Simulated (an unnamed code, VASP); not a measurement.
# Two plane-wave programs on Bi2Se3

File INCAR:

```
PREC = Accurate
ENCUT = 500
EDIFF = 1E-6
ISMEAR = -1
SIGMA = 0.05
LREAL = False
LASPH = True
NELM = 120
ALGO = Normal
ISIF = 2
LWAVE = False
LCHARG = False
GGA = LIBXC
LIBXC1 = GGA_X_B88
LIBXC2 = GGA_C_PBE
NBANDS = 32
GGA_COMPAT = False
```

KPOINTS

```
regular mesh
0
Gamma
  8 8 8
```

Contents of POSCAR:

```
Bi2Se3
1.0
    2.0852189429      1.2039017179      9.6085493036
   -2.0852189429      1.2039017179      9.6085493036
    0.0000000000     -2.4078034360      9.6085493036
Bi Se
2 3
Direct
    0.5992000000      0.5992000000      0.5992000000
    0.4008000000      0.4008000000      0.4008000000
    0.7883000000      0.7883000000      0.7883000000
    0.2117000000      0.2117000000      0.2117000000
    0.0000000000      0.0000000000      0.0000000000
```

input.yaml

```yaml
crystal:
  lattice:
    - [2.0852189429, 1.2039017179, 9.6085493036]
    - [-2.0852189429, 1.2039017179, 9.6085493036]
    - [0.0, -2.407803436, 9.6085493036]
  atoms:
    - { symbol: Bi, position: [0.5992, 0.5992, 0.5992] }
    - { symbol: Bi, position: [0.4008, 0.4008, 0.4008] }
    - { symbol: Se, position: [0.7883, 0.7883, 0.7883] }
    - { symbol: Se, position: [0.2117, 0.2117, 0.2117] }
    - { symbol: Se, position: [0.0, 0.0, 0.0] }
hamiltonian:
  xc: { exchange: b88, correlation: pbe }
  pseudopotentials: { kind: paw }
kpoints:
  mp_grid: { grid: [8, 8, 8] }
scf:
  occupations: { method: fermi_dirac, width: 0.05 }
output:
  forces: true
  stress: true
  eigenvalues: true
  write_density: true
  write_potential: true
  elf: true
  volumetric_format: npy
```

Alike in both runs: task single point; functional b88 exchange, pbe correlation; k mesh 8 × 8 × 8; occupations fermi-dirac, width 0.05 eV; no spin polarisation.

```csv
,VASP,unnamed code
version,VASP 6.6.1,unnamed code
potentials or method,"VASP PAW PBE potentials, release 64 (Bi_d, Se)",unnamed-code PAW
plane-wave cutoff (eV),500,420
valence electrons in the cell,48,78
```

```tsv
	VASP	unnamed code	unnamed code less VASP
gap on the k mesh at the Fermi level (eV)	0.23	0.23	+0.002
least direct gap on the mesh (eV)	0.23	0.23	+0.002
pressure (GPa)	1.1	1.1	-0.01
rms of the force components (eV/Å)	0.040	0.036	-0.0033
```

VASP's potentials were made for PBE, not for b88 exchange, pbe correlation. Atom by atom the forces differ by 0.005 eV/Å (rms over components). With one functional, cell and mesh, what is left measures potentials, basis and numerics. VASP's potentials hold 48 valence electrons a cell and the unnamed code's 78, so a difference there can come from the potentials and not from the codes.

Spin-orbit coupling is off throughout.

Cost of the runs:

|  | VASP | unnamed code |
| --- | --- | --- |
| wall time | not given | 7.6 s |
| run on | 1 core | 2 threads |
| processor | Intel Xeon Platinum 8375C (Ice Lake) | Intel Xeon 6975P-C (Granite Rapids) |
| launch command | `mpirun -np 1 vasp_std > vasp.out` | `dft run input.yaml --threads 2 --pin off --max-ram 5120MiB --backend cpu --events-out ev --progress --plain --runs-dir out` |

Each run was timed once on a host shared with other jobs, which can slow it. A time includes anything else that the run computed. The unnamed code was a development build. These times show the scale of the cost.
